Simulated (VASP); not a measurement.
# Sn3Se in VASP: notebook, part 2 of 3

VASP 6.6.1.

## (3) Single point, PBE

Contents of INCAR:

```
ALGO     = Normal         # electronic algorithm
EDIFF    = 1E-6           # SCF threshold, eV
ENCUT    = 520            # plane-wave cutoff, eV
GGA      = PE             # functional
ISIF     = 2              # what is computed and relaxed
ISMEAR   = -1             # smearing method
LASPH    = T              # aspherical terms in the spheres
LCHARG   = T              # write CHGCAR
LELF     = T              # ELF
LREAL    = F              # projectors in reciprocal space
LVHAR    = T            
LWAVE    = F              # write WAVECAR
NBANDS   = 32             # bands
NELM     = 60             # most SCF steps
PREC     = Accurate       # precision mode
SIGMA    = 0.05           # smearing width, eV
```

Contents of KPOINTS:

```
k-points
0
Gamma
  3 3 3
```

Contents of POSCAR:

```
Sn3Se
1.0
    4.7418790000      0.0000000000      0.0000000000
    0.0000000000      4.7418790000      0.0000000000
    0.0000000000      0.0000000000      4.7418790000
Sn Se
3 1
Direct
    0.5000000000      0.5000000000      0.0000000000
    0.5000000000      0.0000000000      0.5000000000
    0.0000000000      0.5000000000      0.5000000000
    0.0000000000      0.0000000000      0.0000000000
```

Potentials or basis: VASP PAW PBE potentials, release 64 (Sn_d, Se).

Launch:

```
$ cat potpaw_PBE.64/Sn_d/POTCAR potpaw_PBE.64/Se/POTCAR > POTCAR
$ mpirun -np 1 vasp_std > vasp.out
```

Wall time 20 s (1 thread of AMD EPYC 7R43 (Zen 3), shared host); peak memory 0.17 GiB.

Results (log left out):

- Free energy: -14.7391 eV
- Pressure: 0.1 GPa
- Band gap on the k mesh: zero (bands 24 and 25 overlap by 0.06 eV)

Levels at points of the mesh, in eV from the Fermi level:
```tsv
k point	band 21	band 22	band 23	band 24	band 25	band 26	band 27	band 28
(0.00, 0.00, 0.00)	-4.37	-4.37	-0.09	-0.09	-0.09	2.21	2.21	2.21
```

Caveat: the k points lie up to 0.44 Å⁻¹ apart; semilocal functionals underestimate gaps, so a narrow gap can read as zero; spin-orbit coupling is left out, which moves the levels of the heavy elements.

## (4) Single point, PBEsol (atoms moved at random)

Contents of INCAR:

```
SYSTEM = Sn3Se
PREC = Accurate
ENCUT = 520
EDIFF = 1E-6
ISMEAR = -1
SIGMA = 0.05
LREAL = .False.
LASPH = .True.
NELM = 100
ALGO = Normal
ISIF = 2
LWAVE = .False.
LCHARG = .False.
GGA = PS
NBANDS = 32
```

Contents of KPOINTS:

```
Automatic mesh
0
Gamma
  6 6 6
  0 0 0
```

Contents of POSCAR:

```
Sn3Se
1.0
    4.7418790000      0.0000000000      0.0000000000
    0.0000000000      4.7418790000      0.0000000000
    0.0000000000      0.0000000000      4.7418790000
Sn Se
3 1
Direct
    0.5037980000      0.5040020000     -0.0019010000
    0.5112090000     -0.0083810000      0.4989670000
    0.0041860000      0.5094510000      0.5120050000
    0.0047890000     -0.0077060000     -0.0002770000
```

Potentials or basis: VASP PAW PBE potentials, release 64 (Sn_d, Se).

Launch:

```
$ cat potpaw_PBE.64/Sn_d/POTCAR potpaw_PBE.64/Se/POTCAR > POTCAR
$ mpirun -np 1 vasp_std > vasp.out
```

OUTCAR:

```text
SYSTEM = Sn3Se
   PREC = Accurate
   ENCUT = 520
   EDIFF = 1E-6
   ISMEAR = -1
   LREAL = .False.
   LASPH = .True.
   NELM = 100
   ISIF = 2
   GGA = PS

 ion  position               nearest neighbor table
   1  0.504  0.504  0.998-   3 3.31   3 3.31   2 3.31   2 3.31   2 3.39   2 3.40   3 3.40   3 3.40

   2  0.511  0.992  0.499-   3 3.27   1 3.31   1 3.31   3 3.32   3 3.39   1 3.39   1 3.40   3 3.44

   3  0.004  0.509  0.512-   4 3.25   2 3.27   1 3.31   1 3.31   2 3.32   2 3.39   1 3.40   1 3.40
                             2 3.44
   4  0.005  0.992  1.000-   3 3.25

  LATTYP: Found a simple cubic cell.
 ALAT       =     4.7418790000

  Lattice vectors:

 A1 = (   4.7418790000,   0.0000000000,   0.0000000000)
 A2 = (   0.0000000000,   4.7418790000,   0.0000000000)
 A3 = (   0.0000000000,   0.0000000000,   4.7418790000)

Analysis of symmetry for initial positions (statically):
=====================================================================
 Subroutine PRICEL returns:
[... 171 lines left out ...]

  energy without entropy =      -16.50921783  energy(sigma->0) =      -16.51860228

 E-fermi :   7.0545     XC(G=0): -10.3131

 val. band max:        7.0536079777   @ k =  -0.1667  -0.1667   0.1667
 cond. band min:       7.0945976585   @ k =   0.1667   0.5000   0.1667
 fundamental gap:      0.0409896808
 Fermi energy:         7.0544967014

 k-point     1 :       0.0000    0.0000    0.0000
  band No.  band energies     occupation
      1     -14.5960      2.00000
      2     -14.5956      2.00000
      3     -14.5953      2.00000
      4     -14.5736      2.00000
      5     -14.5714      2.00000
      6     -14.5426      2.00000
[... 829 lines left out ...]
     31      12.5230      0.00000
     32      13.7916      0.00000

 [... further k-points ...]

------------------------ aborting loop because EDIFF is reached ----------------------------------------

  FORCE on cell =-STRESS in cart. coord.  units (eV):
  Direction    XX          YY          ZZ          XY          YZ          ZX
  --------------------------------------------------------------------------------------
  -------------------------------------------------------------------------------------
  Total       -1.7014100     -1.7415890     -1.7104858     -0.0145680     -0.0065022      0.0033947
  in kB      -25.5663164    -26.1700679    -25.7026949     -0.2189063     -0.0977057      0.0510102
  external PRESSURE =     -25.8130264 kB  Pullay stress =       0.0000000 kB

 VOLUME and BASIS-vectors are now :
 -----------------------------------------------------------------------------
  energy-cutoff  :      520.00
  volume of cell :      106.62
      direct lattice vectors                 reciprocal lattice vectors
     4.741879000  0.000000000  0.000000000     0.210886866  0.000000000  0.000000000
     0.000000000  4.741879000  0.000000000     0.000000000  0.210886866  0.000000000
     0.000000000  0.000000000  4.741879000     0.000000000  0.000000000  0.210886866

 POSITION                                       TOTAL-FORCE (eV/Angst)
 -----------------------------------------------------------------------------------
      2.38895      2.38992      4.73286        -0.037829     -0.087797      0.062408
      2.42409      4.70214      2.36604         0.000719      0.128984     -0.076079
      0.01985      2.41575      2.42787         0.031630     -0.060170      0.001448
      0.02271      4.70534      4.74057         0.005480      0.018983      0.012222
 -----------------------------------------------------------------------------------
    total drift:                               -0.000005      0.000062      0.000028

  FREE ENERGIE OF THE ION-ELECTRON SYSTEM (eV)
  ---------------------------------------------------
  free  energy   TOTEN  =       -16.5279867302 eV

  energy  without entropy=      -16.5092178340  energy(sigma->0) =      -16.51860228
```

OSZICAR:

```text
N       E                     dE             d eps       ncg     rms          rms(c)
DAV:   1     0.446554968267E+03    0.44655E+03   -0.23834E+04  7448   0.219E+03
DAV:   2     0.420539009152E+02   -0.40450E+03   -0.39237E+03  7176   0.551E+02
DAV:   3    -0.140458502056E+02   -0.56100E+02   -0.54271E+02  8672   0.173E+02
DAV:   4    -0.166068825996E+02   -0.25610E+01   -0.25517E+01  8008   0.395E+01
DAV:   5    -0.166849662849E+02   -0.78084E-01   -0.78077E-01  9952   0.731E+00    0.354E+00
DAV:   6    -0.165481293743E+02    0.13684E+00   -0.19745E-01  9648   0.393E+00    0.205E+00
DAV:   7    -0.165313658553E+02    0.16764E-01   -0.69442E-02  9008   0.170E+00    0.868E-01
DAV:   8    -0.165281016228E+02    0.32642E-02   -0.11030E-02  9344   0.695E-01    0.126E-01
DAV:   9    -0.165279891808E+02    0.11244E-03   -0.13715E-03  8208   0.352E-01    0.434E-02
DAV:  10    -0.165279870238E+02    0.21570E-05   -0.20897E-04  9480   0.175E-01    0.181E-02
DAV:  11    -0.165279875596E+02   -0.53575E-06   -0.21084E-05  9400   0.696E-02    0.710E-03
DAV:  12    -0.165279867302E+02    0.82940E-06   -0.34926E-06  7560   0.243E-02
   1 F= -.16527987E+02 E0= -.16518602E+02  d E =-.187689E-01
```

stdout:

```text
POSCAR found type information on POSCAR SnSe
 POSCAR found :  2 types and       4 ions
 scaLAPACK will be used
 -----------------------------------------------------------------------------
|                                                                             |
|                                                                             |
|     You enforced a specific xc type in the INCAR file but a different       |
|     I HOPE YOU KNOW WHAT YOU ARE DOING!                                     |
|                                                                             |
 -----------------------------------------------------------------------------

 LDA part: xc-table for (Slater+PW92), standard interpolation
 POSCAR, INCAR and KPOINTS ok, starting setup
 FFT: planning ... GRIDC
 FFT: planning ... GRID_SOFT
 FFT: planning ... GRID
 WAVECAR not read
 entering main loop
```

Run time: 4.2 min. Hardware: 1 thread of Intel Xeon Platinum 8259CL at 2.50GHz (Skylake/Cascade Lake), shared host; peak memory 0.42 GiB.

Results:

```yaml
Free_energy: -16.5280 eV
Pressure: -2.6 GPa
Largest_force: 0.150 eV/Å
Band_gap_on_the_k_mesh: zero (bands 24 and 25 overlap by 2.28 eV)
```

Forces in eV/Å, atoms in the order of the input:
```
Sn  -0.038 -0.088  0.062
Sn   0.001  0.129 -0.076
Sn   0.032 -0.060  0.001
Se   0.005  0.019  0.012
```

Levels at points of the mesh, in eV from the Fermi level:
```
           k point  band 21  band 22  band 23  band 24  band 25  band 26  band 27  band 28
(0.00, 0.00, 0.00)    -4.28    -4.27    -0.01    -0.01    -0.01     2.29     2.30     2.30
(0.50, 0.00, 0.00)    -3.21    -1.87    -1.75    -1.74    -0.18     1.90     2.12     2.25
(0.00, 0.50, 0.00)    -3.24    -1.87    -1.73    -1.71    -0.13     1.89     2.16     2.20
(0.00, 0.00, 0.50)    -3.22    -1.87    -1.75    -1.72    -0.15     1.89     2.16     2.21
(0.50, 0.50, 0.00)    -2.37    -2.01    -1.97    -0.61    -0.05     0.12     0.29     3.17
(0.00, 0.50, 0.50)    -2.36    -2.02    -1.99    -0.60    -0.15     0.10     0.39     3.16
(0.50, 0.00, 0.50)    -2.28    -2.01    -1.98    -0.63     0.06     0.11     0.23     3.16
(0.50, 0.50, 0.50)    -5.21    -5.18    -4.65     2.00     2.01     2.02     5.89     5.90
```

Caveat: the cell differs from its parent crystal (atoms moved at random); the PAW data sets were made with another functional, which shifts forces and pressure a little; spin-orbit coupling is left out, which moves the levels of the heavy elements.

(Part 2 of 3 ends here.)
